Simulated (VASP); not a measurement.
Wanted: the native input for a VASP 6.6.1 run.

| Property | Result |
| --- | --- |
| Task | single point |
| Functional | PBE |
| Potentials or basis | VASP PAW PBE potentials, release 64 (Hf_pv, H) |
| Cutoff | 500 eV |
| k mesh | 6 × 6 × 4 |
| Occupations | gaussian, width 0.1 eV |
| Spin | no spin polarisation |
| Dipole correction | no |
| Further INCAR settings | ALGO = Normal; EDIFF = 1e-06; NBANDS = 13 |

The structure of HfH2 lies in POSCAR:

```
HfH2
1.0
    2.5995506500      0.0000000000      0.0000000000
    0.0000000000      2.5995506500      0.0000000000
    0.0000000000      0.0000000000      5.2274024000
Hf H
1 2
Direct
    0.0000000000      0.0000000000      0.5000000000
    0.0000000000      0.0000000000      0.8283440700
    0.0000000000      0.0000000000      0.1716559300
```

The input as run:

INCAR

```
PREC     = Accurate       # precision mode
ENCUT    = 500            # plane-wave cutoff, eV
EDIFF    = 1E-6           # SCF threshold, eV
ISMEAR   = 0              # smearing method
SIGMA    = 0.1            # smearing width, eV
LREAL    = False          # projectors in reciprocal space
LASPH    = True           # aspherical terms in the spheres
NELM     = 120            # most SCF steps
ALGO     = Normal         # electronic algorithm
ISIF     = 2              # what is computed and relaxed
LWAVE    = False          # write WAVECAR
LCHARG   = False          # write CHGCAR
GGA      = PE             # functional
NBANDS   = 13             # bands
GGA_COMPAT= False
```

KPOINTS

```
Automatic mesh
0
Gamma
  6 6 4
```

Potentials or basis: VASP PAW PBE potentials, release 64 (Hf_pv, H).

Launch:

```sh
$ cat potpaw_PBE.64/Hf_pv/POTCAR potpaw_PBE.64/H/POTCAR > POTCAR
$ mpirun -np 1 vasp_std > vasp.out
```

Results of the run:

The pressure is 27.2 GPa, the largest force is 2.591 eV/Å and the band gap on the k mesh is zero (band 6 reaches 2.05 eV, above the bottom of band 7 at -0.47 eV).

Caveat: the k points lie up to 0.40 Å⁻¹ apart; spin-orbit coupling is left out, which moves the levels of the heavy elements; forces of over 1 eV/Å act on the atoms, so gaps and moduli don't describe the material at rest.

It took 13 s on 1 thread of Intel(R) Xeon(R) Platinum 8259CL CPU @ 2.50GHz (Skylake/Cascade Lake), with other jobs on the host, peak memory 0.15 GiB.
